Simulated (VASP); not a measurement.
Here is a VASP 6.6.1 calculation.

File INCAR:

```
SYSTEM = Ti
ALGO = Normal
EDIFF = 1E-6
ENCUT = 500
GGA = PS
GGA_COMPAT = .FALSE.
ISIF = 2
ISMEAR = 0
LASPH = .TRUE.
LCHARG = .TRUE.
LELF = .TRUE.
LREAL = .FALSE.
LVHAR = .TRUE.
LWAVE = .FALSE.
NBANDS = 12
NELM = 120
PREC = Accurate
SIGMA = 0.1
```

File KPOINTS:

```
k-points
0
G
  12 12 15
  0 0 0
```

POSCAR

```
Ti
1.0
    2.9489241659     -0.0000009937     -0.0031860562
   -1.4744629435      2.5538447321      0.0000000000
    1.4720150289      0.8498682732      2.2920854876
Ti
1
Direct
    0.0000000000      0.0000000000      0.0000000000
```

Potentials or basis: VASP PAW PBE potentials, release 64 (Ti_sv).

Run with:

```sh
$ cat potpaw_PBE.64/Ti_sv/POTCAR > POTCAR
$ mpirun -np 1 vasp_std > vasp.out
```

Q: Predict the band gap on the k mesh.

A: Zero (bands 6 and 7 overlap by 1.27 eV).

Q: Predict the pressure.

A: -4.1 GPa.

Stress tensor (GPa, compression positive):
```
-5.86  0.11 -0.03
 0.11 -5.99 -0.02
-0.03 -0.02 -0.31
```

Caveat: the stress differs along the axes, from -6 to -0 GPa; the PAW data sets were made with another functional, which shifts forces and pressure a little.

Time and hardware: the PBEsol single point behind this took 3.3 min (wall time) on one MPI rank of Intel Xeon 8481C. The host was shared with other jobs.
